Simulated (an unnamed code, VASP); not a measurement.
**Two plane-wave programs on SrCl2**

POSCAR

```
SrCl2
1.0
    0.0000000000      3.4883500000      3.4883500000
    3.4883500000      0.0000000000      3.4883500000
    3.4883500000      3.4883500000      0.0000000000
Sr Cl
1 2
Direct
    0.0000000000      0.0000000000      0.0000000000
    0.7500000000      0.7500000000      0.7500000000
    0.2500000000      0.2500000000      0.2500000000
```

The input INCAR.step1:

```
SYSTEM = SrCl2
PREC = Accurate
ENCUT = 400
EDIFF = 1E-5
ISMEAR = -1
SIGMA = 0.05
LREAL = .FALSE.
LASPH = .TRUE.
NELM = 120
ALGO = Normal
ISIF = 2
LWAVE = .TRUE.
GGA = PE
NBANDS = 19
GGA_COMPAT = .FALSE.
```

The input INCAR.step2:

```
SYSTEM = SrCl2
PREC = Accurate
ENCUT = 400
EDIFF = 1E-6
ISMEAR = -1
SIGMA = 0.05
LREAL = .FALSE.
LASPH = .TRUE.
NELM = 120
ALGO = Normal
ISIF = 2
LWAVE = .FALSE.
LCHARG = .TRUE.
GGA = PE
LHFCALC = .TRUE.
AEXX = 0.2
HFSCREEN = 0.2
PRECFOCK = Normal
LELF = .TRUE.
LVHAR = .TRUE.
ISTART = 1
NBANDS = 19
GGA_COMPAT = .FALSE.
```

File KPOINTS:

```
Automatic mesh
0
G
  4 4 4
  0 0 0
```

File input.yaml:

```yaml
crystal:
  lattice:
    - [0.0, 3.48835, 3.48835]
    - [3.48835, 0.0, 3.48835]
    - [3.48835, 3.48835, 0.0]
  atoms:
    - { symbol: Sr, position: [0.0, 0.0, 0.0] }
    - { symbol: Cl, position: [0.75, 0.75, 0.75] }
    - { symbol: Cl, position: [0.25, 0.25, 0.25] }
hamiltonian:
  xc: { exchange: pbe, correlation: pbe, exx: { coeff: 0.2, omega: 0.2 } }
  pseudopotentials: { kind: paw }
kpoints:
  mp_grid: { grid: [4, 4, 4] }
scf:
  occupations: { method: fermi_dirac, width: 0.05 }
output:
  forces: true
  stress: true
  eigenvalues: true
```

Alike in both runs: task single point; functional PBE-based screened hybrid with a share of 0.2 of exact exchange and HFSCREEN = 0.2; k mesh 4 × 4 × 4; occupations fermi-dirac, width 0.05 eV; no spin polarisation.

```csv
,VASP,unnamed code
version,VASP 6.6.1,unnamed code
potentials or method,"VASP PAW PBE potentials, release 64 (Sr_sv, Cl)",unnamed-code PAW
plane-wave cutoff (eV),400,420
valence electrons in the cell,24,24
```

The unnamed code gave:

* gap on the k mesh at the Fermi level (eV): 6.38
* least direct gap on the mesh (eV): 6.58
* pressure (GPa): 0.6

Problem. What did VASP give for the same quantities?

Solution. gap on the k mesh at the Fermi level (eV): 6.37; least direct gap on the mesh (eV): 6.57; pressure (GPa): 0.6.

VASP's potentials were made for PBE, not for PBE-based screened hybrid. With one functional, cell and mesh, what is left measures potentials, basis and numerics.

Run times:

|  | VASP | unnamed code |
| --- | --- | --- |
| wall time | not given | 9 s |
| run on | 1 core | 2 threads |
| processor | virtual AMD Turin | Arm Neoverse V2 |
| launch command | `mpirun -np 1 vasp_std > vasp.out` | `dft run input.yaml --threads 2 --pin off --max-ram 5632MiB --backend cpu --events-out ev --progress --plain --runs-dir out` |

Each time is that of a single run on a host shared with other jobs, which can slow it. A run may also have computed things that aren't shown. The unnamed code was a development build.
